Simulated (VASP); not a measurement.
# WSe2 in VASP: a series of runs

The runs below take WSe2 through single point, with PBE+D3(BJ).

Everything below comes from runs of VASP 6.6.1. Logs are shortened: lines on timing, memory, paths and dates and some standing lists are left out, and cuts for length are marked.

## 1. The cell of the first run

The cell holds a slab with vacuum, 3 atoms: a = 3.330 Å, b = 3.330 Å, c = 32.000 Å, α = 90.00°, β = 90.00°, γ = 120.00°.

## 2. Single point, PBE+D3(BJ)

Contents of INCAR:

```
PREC     = Accurate       # precision mode
ENCUT    = 400            # plane-wave cutoff, eV
EDIFF    = 1E-6           # SCF threshold, eV
ISMEAR   = 0              # smearing method
SIGMA    = 0.02           # smearing width, eV
LREAL    = False          # projectors in reciprocal space
LASPH    = True           # aspherical terms in the spheres
NELM     = 120            # most SCF steps
ALGO     = Normal         # electronic algorithm
ISIF     = 2              # what is computed and relaxed
LWAVE    = False          # write WAVECAR
LCHARG   = False          # write CHGCAR
LDIPOL   = True         
IDIPOL   = 3            
DIPOL    = 0.5 0.5 0.500
GGA      = PE             # functional
IVDW     = 12             # dispersion correction
NBANDS   = 20             # bands
GGA_COMPAT= False        
NELMDL   = -8
```

Contents of KPOINTS:

```
regular mesh
0
Gamma
  9 9 1
```

Contents of POSCAR:

```
WSe2
1.0
    3.3300000000      0.0000000000      0.0000000000
   -1.6650000000      2.8838645946      0.0000000000
    0.0000000000      0.0000000000     32.0000000000
W Se
1 2
Direct
    0.0000000000      0.0000000000      0.5000000000
    0.3333333333      0.6666666667      0.5517187500
    0.3333333333      0.6666666667      0.4482812500
```

Potentials or basis: VASP PAW PBE potentials, release 64 (W_sv, Se).

Command:

```console
$ cat potpaw_PBE.64/W_sv/POTCAR potpaw_PBE.64/Se/POTCAR > POTCAR
$ mpirun -np 1 vasp_std > vasp.out
```

OUTCAR:

```text
PREC = Accurate
   ENCUT = 400
   EDIFF = 1E-6
   ISMEAR = 0
   LREAL = False
   LASPH = True
   NELM = 120
   ISIF = 2
   GGA = PE
   IVDW = 12
   NELMDL = -8
 IVDW          = 12

 ion  position               nearest neighbor table
   1  0.000  0.000  0.500-   2 2.54   3 2.54   2 2.54   3 2.54   2 2.54   3 2.54
   2  0.333  0.667  0.552-   1 2.54   1 2.54   1 2.54
   3  0.333  0.667  0.448-   1 2.54   1 2.54   1 2.54

  LATTYP: Found a hexagonal cell.
 ALAT       =     3.3300000000
 C/A-ratio  =     9.6096096096

  Lattice vectors:

 A1 = (   3.3300000000,   0.0000000000,   0.0000000000)
 A2 = (  -1.6650000000,   2.8838645946,   0.0000000000)
 A3 = (   0.0000000000,   0.0000000000,  32.0000000000)

Analysis of symmetry for initial positions (statically):
=====================================================================
 Subroutine PRICEL returns:
 Original cell was already a primitive cell.

 Routine SETGRP: Setting up the symmetry group for a
 hexagonal supercell.

 Subroutine GETGRP returns: Found 12 space group operations
 (whereof 12 operations were pure point group operations)
 out of a pool of 24 trial point group operations.

The static configuration has the point symmetry D_3h.

Analysis of symmetry for dynamics (positions and initial velocities):
=====================================================================
 Subroutine PRICEL returns:
 Original cell was already a primitive cell.

 Routine SETGRP: Setting up the symmetry group for a
 hexagonal supercell.

 Subroutine GETGRP returns: Found 12 space group operations
 (whereof 12 operations were pure point group operations)
 out of a pool of 24 trial point group operations.

The dynamic configuration has the point symmetry D_3h.

 Subroutine INISYM returns: Found 12 space group operations
 (whereof 12 operations are pure point group operations),
 and found     1 'primitive' translations

----------------------------------------------------------------------------------------

                                     Primitive cell

  volume of cell :     307.3046

  direct lattice vectors                    reciprocal lattice vectors
     3.330000000  0.000000000  0.000000000     0.300300300  0.173378459  0.000000000
    -1.665000000  2.883864595  0.000000000     0.000000000  0.346756918  0.000000000
     0.000000000  0.000000000 32.000000000     0.000000000  0.000000000  0.031250000

  length of vectors
     3.330000000  3.330000000 32.000000000     0.346756918  0.346756918  0.031250000

  position of ions in fractional coordinates (direct lattice)
     0.000000000  0.000000000  0.500000000
     0.333333333  0.666666667  0.551718750
     0.333333333  0.666666667  0.448281250

  ion indices of the primitive-cell ions
   primitive index   ion index
                 1           1
                 2           2
                 3           3

----------------------------------------------------------------------------------------

 KPOINTS: regular mesh

Automatic generation of k-mesh.
 Grid dimensions read from file:
 generate k-points for:    9    9    1

 Generating k-lattice:

  Cartesian coordinates                     Fractional coordinates (reciprocal lattice)
     0.033366700  0.019264273  0.000000000     0.111111111  0.000000000  0.000000000
     0.000000000  0.038528546  0.000000000     0.000000000  0.111111111  0.000000000
     0.000000000  0.000000000  0.031250000     0.000000000  0.000000000  1.000000000

  Length of vectors
     0.038528546  0.038528546  0.031250000

  Shift w.r.t. Gamma in fractional coordinates (k-lattice)
     0.000000000  0.000000000  0.000000000

 Subroutine IBZKPT returns following result:
 ===========================================

 Found     12 irreducible k-points:

 Following reciprocal coordinates:
            Coordinates               Weight
  0.000000  0.000000  0.000000      1.000000
  0.111111 -0.000000  0.000000      6.000000
  0.222222  0.000000  0.000000      6.000000
  0.333333  0.000000  0.000000      6.000000
  0.444444  0.000000  0.000000      6.000000
  0.111111  0.111111  0.000000      6.000000
  0.222222  0.111111  0.000000     12.000000
  0.333333  0.111111  0.000000     12.000000
  0.444444  0.111111  0.000000      6.000000
  0.222222  0.222222  0.000000      6.000000
  0.333333  0.222222  0.000000     12.000000
  0.333333  0.333333  0.000000      2.000000
   k-points           NKPTS =     12   k-points in BZ     NKDIM =     12   number of bands    NBANDS=     20
   number of dos      NEDOS =    301   number of ions     NIONS =      3
   total plane-waves  NPLWV = 120960
   dimension x,y,z NGX =    24 NGY =   24 NGZ =  210
   dimension x,y,z NGXF=    48 NGYF=   48 NGZF=  420
   ions per type =               1   2
   NGX,Y,Z   is equivalent  to a cutoff of  11.98, 11.98, 10.91 a.u.
   NGXF,Y,Z  is equivalent  to a cutoff of  23.96, 23.96, 21.82 a.u.
 SYSTEM =  unknown system
   PREC   = accura    normal or accurate (medium, high low for compatibility)
   ISTART =      0    job   : 0-new  1-cont  2-samecut
   ICHARG =      2    charge: 1-file 2-atom 10-const
   ISPIN  =      1    spin polarized calculation?
   LNONCOLLINEAR =      F non collinear calculations
   LSORBIT =      F    spin-orbit coupling
   LASPH  =      T    aspherical Exc in radial PAW
   ENCUT  =  400.0 eV  29.40 Ry    5.42 a.u.   5.43  5.43 52.18*2*pi/ulx,y,z
   NELM   =    120;   NELMIN=  2; NELMDL= -8     # of ELM steps
   EDIFF  = 0.1E-05   stopping-criterion for ELM
   LREAL  =      F    real-space projection
[... 7 lines left out ...]
   TEBEG  =    0.0;   TEEND  =   0.0 temperature during run
   PSTRESS=    0.0 pullay stress
   NELECT =      26.0000    total number of electrons
   NUPDOWN=      -1.0000    fix difference up-down
   EMIN   =  10.00;   EMAX   =-10.00  energy-range for DOS
   EFERMI =   0.00;   METHOD = LEGACY
   ISMEAR =     0;   SIGMA  =   0.02  broadening in eV -4-tet -1-fermi 0-gaus
   EFERMI_NEDOS =   21; number of points for ismear=-14 and -15
   IALGO  =     38    algorithm
   IMIX   =      4    mixing-type and parameters
     AMIX     =   0.40;   BMIX     =  1.00
     AMIX_MAG =   1.60;   BMIX_MAG =  1.00
  volume/ion in A,a.u.               =     102.43       691.26
  Fermi-wavevector in a.u.,A,eV,Ry     =   0.718692  1.358131  7.027660  0.516518
  Thomas-Fermi vector in A             =   1.807696
   LORBIT       =      0    0 simple, 1 ext, 2 COOP (PROOUT), +10 PAW based schemes
   GGA     = PE    functional components
   LHFCALC =     F    Hartree Fock is set to
   AEXX    =    0.0000 exact exchange contribution
   IVDW    =    12    specifies the selected vdW correction
   LEPSILON=     F    determine dielectric tensor
   LRPA    =     F    only Hartree local field effects (RPA)
 non-spin polarized calculation
 Gauss-broadening in eV      SIGMA  =   0.02
  energy-cutoff  :      400.00
  volume of cell :      307.30
 maximum number of plane-waves:      5697
 NGX is ok and might be reduce to    24
   NGX = 11   NGY = 11   NGZ =105

 dipolmoment           0.000000      0.000000      0.000000 electrons x Angstroem

 number of electron      25.9999998 magnetization

 dipolmoment           0.000000      0.000000     -0.000000 electrons x Angstroem

 Free energy of the ion-electron system (eV)
  ---------------------------------------------------
  ext. energy  EPLUGINS =         0.00000000
  ---------------------------------------------------
  free energy    TOTEN  =       -21.61398927 eV

  energy without entropy =      -21.61398927  energy(sigma->0) =      -21.61398927

 E-fermi :  -2.8043     XC(G=0):  -2.5029

 val. band max:       -2.9499651079   @ k =   0.3333   0.3333   0.0000
 cond. band min:      -1.4780338440   @ k =   0.3333   0.3333   0.0000
 fundamental gap:      1.4719312639
 Fermi energy:        -2.8043126751

 k-point     1 :       0.0000    0.0000    0.0000
  band No.  band energies     occupation
      1     -77.0044      2.00000
      2     -41.2232      2.00000
      3     -41.1360      2.00000
      4     -41.1360      2.00000
      5     -17.6628      2.00000
      6     -16.3579      2.00000
[... 12 lines left out ...]
     19       1.8263      0.00000
     20       2.1593      0.00000

 k-point     2 :       0.1111   -0.0000    0.0000
  band No.  band energies     occupation
      1     -77.0034      2.00000
      2     -41.2186      2.00000
      3     -41.1602      2.00000
      4     -41.1417      2.00000
      5     -17.4863      2.00000
      6     -16.2732      2.00000
[... 12 lines left out ...]
     19       2.0627      0.00000
     20       2.4420      0.00000

 k-point     3 :       0.2222    0.0000    0.0000
  band No.  band energies     occupation
      1     -77.0009      2.00000
      2     -41.2212      2.00000
      3     -41.2068      2.00000
      4     -41.1561      2.00000
      5     -17.0014      2.00000
      6     -16.0422      2.00000
[... 12 lines left out ...]
     19       2.7175      0.00000
     20       3.1176      0.00000

 k-point     4 :       0.3333    0.0000    0.0000
  band No.  band energies     occupation
      1     -76.9980      2.00000
      2     -41.2896      2.00000
      3     -41.1934      2.00000
      4     -41.1724      2.00000
      5     -16.3565      2.00000
      6     -15.7434      2.00000
[... 153 lines left out ...]
 k-point    11 :       0.3333    0.2222    0.0000
  band No.  band energies     occupation
      1     -76.9953      2.00000
      2     -41.3097      2.00000
      3     -41.2320      2.00000
      4     -41.1809      2.00000
      5     -15.6391      2.00000
      6     -15.4035      2.00000
[... 12 lines left out ...]
     19       4.4521      0.00000
     20       5.2468      0.00000

 k-point    12 :       0.3333    0.3333    0.0000
  band No.  band energies     occupation
      1     -76.9947      2.00000
      2     -41.2896      2.00000
      3     -41.2669      2.00000
      4     -41.1785      2.00000
      5     -15.4964      2.00000
      6     -15.3308      2.00000
[... 12 lines left out ...]
     19       3.4232      0.00000
     20       5.7236      0.00000

------------------------ aborting loop because EDIFF is reached ----------------------------------------

 vacuum level on the upper side and lower side of the slab       (xc-potential included)        -0.006        -0.006

 Edisp (eV)   -0.99029

 E8    (eV) :    -0.4707

  FORCE on cell =-STRESS in cart. coord.  units (eV):
  Direction    XX          YY          ZZ          XY          YZ          ZX
  --------------------------------------------------------------------------------------
  -------------------------------------------------------------------------------------
  Total      -0.76978    -0.76978     0.90206     0.00000     0.00000    -0.00000
  in kB      -4.01338    -4.01338     4.70302     0.00000     0.00000    -0.00000
  external pressure =       -1.11 kB  Pullay stress =        0.00 kB

 VOLUME and BASIS-vectors are now :
 -----------------------------------------------------------------------------
  energy-cutoff  :      400.00
  volume of cell :      307.30
      direct lattice vectors                 reciprocal lattice vectors
     3.330000000  0.000000000  0.000000000     0.300300300  0.173378459  0.000000000
    -1.665000000  2.883864595  0.000000000     0.000000000  0.346756918  0.000000000
     0.000000000  0.000000000 32.000000000     0.000000000  0.000000000  0.031250000

 POSITION                                       TOTAL-FORCE (eV/Angst)
 -----------------------------------------------------------------------------------
      0.00000      0.00000     16.00000         0.000000      0.000000      0.000000
     -0.00000      1.92258     17.65500         0.000000      0.000000      0.280087
     -0.00000      1.92258     14.34500        -0.000000      0.000000     -0.280087
 -----------------------------------------------------------------------------------
    total drift:                                0.000000     -0.000000     -0.000000

  FREE ENERGIE OF THE ION-ELECTRON SYSTEM (eV)
  ---------------------------------------------------
  free  energy   TOTEN  =       -22.6042830344 eV

  energy  without entropy=      -22.6042830344  energy(sigma->0) =      -22.60428303

 vacuum level on the upper side and lower side of the slab         2.189         2.189
```

Run time: 1.8 min. Hardware: 1 thread of AMD EPYC (Zen 3), shared host; peak memory 0.32 GiB.

Results:

```
Free energy                : -22.6043 eV
Largest force              : 0.280 eV/Å
Band gap on the k mesh     : 1.47 eV
Dispersion energy per atom : -0.330 eV
```

Forces on the atoms (eV/Å):
```
W    0.000  0.000  0.000
Se   0.000  0.000  0.280
Se   0.000  0.000 -0.280
```

Levels at points of the mesh, in eV from the valence-band top:
```csv
k point,band 11,band 12,band 13,band 14,band 15,band 16
"(0.00, 0.00, 0.00)",-1.31,-1.31,-0.21,2.91,2.91,3.12
```

Caveat: spin-orbit coupling is left out, which moves the levels of the heavy elements.

## 3. Single point, PBE+D3(BJ)

This run uses another cell than the first one.

Contents of INCAR:

```
SYSTEM = WSe2
PREC     = Accurate       ! precision mode
ENCUT    = 400            ! plane-wave cutoff, eV
EDIFF    = 1E-6           ! SCF threshold, eV
ISMEAR   = 0              ! smearing method
SIGMA    = 0.02           ! smearing width, eV
LREAL    = .FALSE.        ! projectors in reciprocal space
LASPH    = .TRUE.         ! aspherical terms in the spheres
NELM     = 120            ! most SCF steps
ALGO     = Normal         ! electronic algorithm
ISIF     = 2              ! what is computed and relaxed
LWAVE    = .FALSE.        ! write WAVECAR
LCHARG   = .FALSE.        ! write CHGCAR
LDIPOL   = .TRUE.       
IDIPOL   = 3            
DIPOL    = 0.5 0.5 0.500
GGA      = PE             ! functional
IVDW     = 12             ! dispersion correction
NBANDS   = 20             ! bands
GGA_COMPAT= .FALSE.      
NELMDL   = -8
```

Contents of KPOINTS:

```
Automatic mesh
0
G
  9 9 1
  0 0 0
```

Contents of POSCAR:

```
WSe2
1.0
    3.2860000000      0.0000000000      0.0000000000
   -1.6430000000      2.8457594768      0.0000000000
    0.0000000000      0.0000000000     32.0000000000
W Se
1 2
Direct
    0.0000000000      0.0000000000      0.5000000000
    0.3333333333      0.6666666667      0.5508125000
    0.3333333333      0.6666666667      0.4491875000
```

Potentials or basis: VASP PAW PBE potentials, release 64 (W_sv, Se).

Command:

```console
$ cat potpaw_PBE.64/W_sv/POTCAR potpaw_PBE.64/Se/POTCAR > POTCAR
$ mpirun -np 1 vasp_std > vasp.out
```

It took 73 s on 1 thread of Intel Xeon 8481C, shared host; peak memory 0.36 GiB.

Results (log left out):

| Item | Value |
| --- | --- |
| Free energy | -22.5540 eV |
| Largest force | 1.154 eV/Å |
| Band gap on the k mesh | 1.54 eV |
| Dispersion energy per atom | -0.342 eV |

Forces on the atoms (eV/Å):
```
W    0.000  0.000  0.000
Se   0.000  0.000  1.154
Se   0.000  0.000 -1.154
```

Levels at points of the mesh, in eV from the valence-band top:
```
           k point  band 10  band 11  band 12  band 13  band 14  band 15  band 16  band 17
(0.00, 0.00, 0.00)    -2.05    -1.35    -1.35    -0.20     3.08     3.08     3.36     3.36
```

Caveat: spin-orbit coupling is left out, which moves the levels of the heavy elements.

## 4. Single point, PBE+D3(BJ)

Contents of INCAR:

```
PREC = Accurate
ENCUT = 400
EDIFF = 1E-6
ISMEAR = 0
SIGMA = 0.02
LREAL = False
LASPH = True
NELM = 120
ALGO = Normal
ISIF = 2
LWAVE = False
LCHARG = True
LDIPOL = True
IDIPOL = 3
DIPOL = 0.5 0.5 0.500
GGA = PE
IVDW = 12
LELF = True
LVHAR = True
LVACPOTAV = True
NBANDS = 20
GGA_COMPAT = False
NELMDL = -8
```

Contents of KPOINTS:

```
regular mesh
0
Gamma
  9 9 1
```

Contents of POSCAR:

```
WSe2
1.0
    3.3300000000      0.0000000000      0.0000000000
   -1.6650000000      2.8838645946      0.0000000000
    0.0000000000      0.0000000000     32.0000000000
W Se
1 2
Direct
    0.0000000000      0.0000000000      0.5000000000
    0.3333333333      0.6666666667      0.5499062500
    0.3333333333      0.6666666667      0.4500937500
```

Command:

```console
$ cat potpaw_PBE.64/W_sv/POTCAR potpaw_PBE.64/Se/POTCAR > POTCAR
$ mpirun -np 1 vasp_std > vasp.out
```

Run time: 92 s. Hardware: 1 thread of Intel Xeon 8481C, shared host; peak memory 0.36 GiB.

Results (log left out):

- Free energy: -22.5083 eV
- Largest force: 1.405 eV/Å
- Band gap on the k mesh: 1.32 eV (least direct gap 1.35 eV)
- Dispersion energy per atom: -0.334 eV
- Ionisation potential of the upper face: 5.25 eV

Forces in eV/Å, atoms in the order of the input:
```
W    0.000  0.000  0.000
Se   0.000  0.000  1.405
Se   0.000  0.000 -1.405
```

Levels at points of the mesh, in eV from the valence-band top:
```tsv
k point	band 10	band 11	band 12	band 13	band 14	band 15	band 16	band 17
(0.00, 0.00, 0.00)	-1.84	-1.50	-1.50	0.00	2.98	2.98	3.33	3.33
```

Caveat: spin-orbit coupling is left out, which moves the levels of the heavy elements.

## 5. Overview

```csv
cell,gap on the mesh (eV),largest force (eV/Å)
"a = 3.330, b = 3.330, c = 32.000 Å, angles 90.0, 90.0, 120.0°, 3 atoms, atomic positions A",1.47,0.28
"a = 3.286, b = 3.286, c = 32.000 Å, angles 90.0, 90.0, 120.0°, 3 atoms, atomic positions B",1.54,1.15
"a = 3.330, b = 3.330, c = 32.000 Å, angles 90.0, 90.0, 120.0°, 3 atoms, atomic positions C",1.32,1.40
```

Alike in all rows: task single point; level PBE+D3(BJ); potentials or basis VASP PAW PBE potentials, release 64 (W_sv, Se); no spin polarisation; k mesh 9 × 9 × 1; cutoff (eV) 400; smearing gaussian 0.02 eV.

Caveats: spin-orbit coupling is left out, which moves the levels of the heavy elements.

Absolute energies hang on the potentials; compare differences alone.
